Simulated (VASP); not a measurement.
Here is a VASP 6.6.1 calculation.

Contents of POSCAR:

```
B17P15
1.0
   -4.5480984036      4.5480984036     -4.5480984036
    4.5480984036      4.5480984036      4.5480984036
    4.5480984036     -4.5480984036     -4.5480984036
B P
17 15
Direct
    0.0006081785      0.0026408580      0.0026493598
    0.0019990791      0.2504280690      0.7507714327
    0.0034644796      0.5010921511      0.5010500857
    0.0012354202      0.7519946289      0.2529027256
    0.2515540892      0.0014392794      0.7511940844
    0.2632012842      0.2627307150      0.5171054448
    0.2524921878      0.5010880238      0.2533089249
    0.2526739298      0.7517492614      0.0014334898
    0.4990688850     -0.0004658350      0.5011005786
    0.4993445262      0.2502836183      0.2503310615
    0.5003819289      0.5010572245     -0.0071434903
    0.5015172982      0.7393962924      0.7554103628
    0.7511837942      0.0007166717      0.2508179023
    0.7503191856      0.2501689856      0.0019931626
    0.7866400934      0.5010922153      0.7516789618
    0.7501460478      0.7518949811      0.5011354581
    0.4453802279      0.5011432790      0.7401006051
    0.0007004599      0.0001942066      0.7513295199
    0.0005233357      0.2516958440      0.5017614493
   -0.0001808635      0.5010789579      0.2494761129
    0.0013768713      0.7553957754      0.0053510916
    0.2512062354      0.0037525414      0.5027402374
    0.2523592913      0.2533161863      0.2546894730
    0.2498809919      0.5010910161     -0.0022707581
    0.2499132234      0.7505050041      0.7511582557
    0.5015992761      0.0019995599      0.2522451748
    0.4994042500      0.2521344399     -0.0030611674
    0.5001455416      0.7488912324      0.5024618733
    0.7485346246     -0.0015666684      0.0000628862
    0.7470668429      0.2467828919      0.7510493109
    0.7473800014      0.5010930704      0.4968993194
    0.7483574274      0.7500360181      0.2458801051
```

File INCAR.step1:

```
  PREC = Accurate
  ENCUT = 420
  ISMEAR = -1
  SIGMA = 0.01
  LREAL = F
  LASPH = T
  NELM = 200
  ALGO = Normal
  ISIF = 2
  LWAVE = T
  LCHARG = F
  ISPIN = 2
  MAGMOM = 0.01 0 0 0 0.01 0.03 0.03 0 0.01 0.02 0.12 0.03 0.01 0 0.01 0.02 0.1 0.01 0.01 0.01 0 0.01 0.03 0.02 0.01 0.01 0.01 0.03 0.01 0 0 0.01
  LORBIT = 11
  NUPDOWN = 1.0
  GGA = PE
  EDIFF = 1E-5
  NELECT = 125.0
  NBANDS = 89
  GGA_COMPAT = F
```

Contents of INCAR.step2:

```
  PREC = Accurate
  ENCUT = 420
  EDIFF = 1E-8
  ISMEAR = -1
  SIGMA = 0.01
  LREAL = F
  LASPH = T
  NELM = 200
  ALGO = Normal
  ISIF = 2
  LWAVE = F
  LCHARG = F
  ISPIN = 2
  MAGMOM = 0.01 0 0 0 0.01 0.03 0.03 0 0.01 0.02 0.12 0.03 0.01 0 0.01 0.02 0.1 0.01 0.01 0.01 0 0.01 0.03 0.02 0.01 0.01 0.01 0.03 0.01 0 0 0.01
  LORBIT = 11
  NUPDOWN = 1.0
  GGA = PE
  LHFCALC = T
  HFSCREEN = 0.2079
  PRECFOCK = Fast
  LEFG = T
  ISTART = 1
  NELECT = 125.0
  NBANDS = 89
  GGA_COMPAT = F
```

KPOINTS

```
Automatic mesh
0
Gamma
  1 1 1
  0.25 0.25 0.25
```

Potentials or basis: VASP PAW PBE potentials, release 64 (B, P).

Run with:

```bash
$ cat potpaw_PBE.64/B/POTCAR potpaw_PBE.64/P/POTCAR > POTCAR
$ cp INCAR.step1 INCAR
$ mpirun -np 1 vasp_std > vasp.out
$ cp INCAR.step2 INCAR
$ mpirun -np 1 vasp_std > vasp.out
```

(1) What does it give for the largest force?

Answers

(1) 0.346 eV/Å.

Caveat: the k points lie up to 0.98 Å⁻¹ apart, too coarse for converged energies, forces and pressures; the cell carries a net charge on a neutralising background, which shifts energy and pressure; without QUAD_EFG the Cq values of the log hold for a quadrupole moment of 1 mb, not for the nuclei; the PAW data sets were made with another functional, which shifts forces and pressure a little; the total moment is fixed, so each spin has its own Fermi level and the state may be an excited one.

Time and hardware: the VASP run behind this (32 atoms in its input) took 15 min of wall time on one MPI rank of virtual AMD Turin. The host was shared with other jobs.
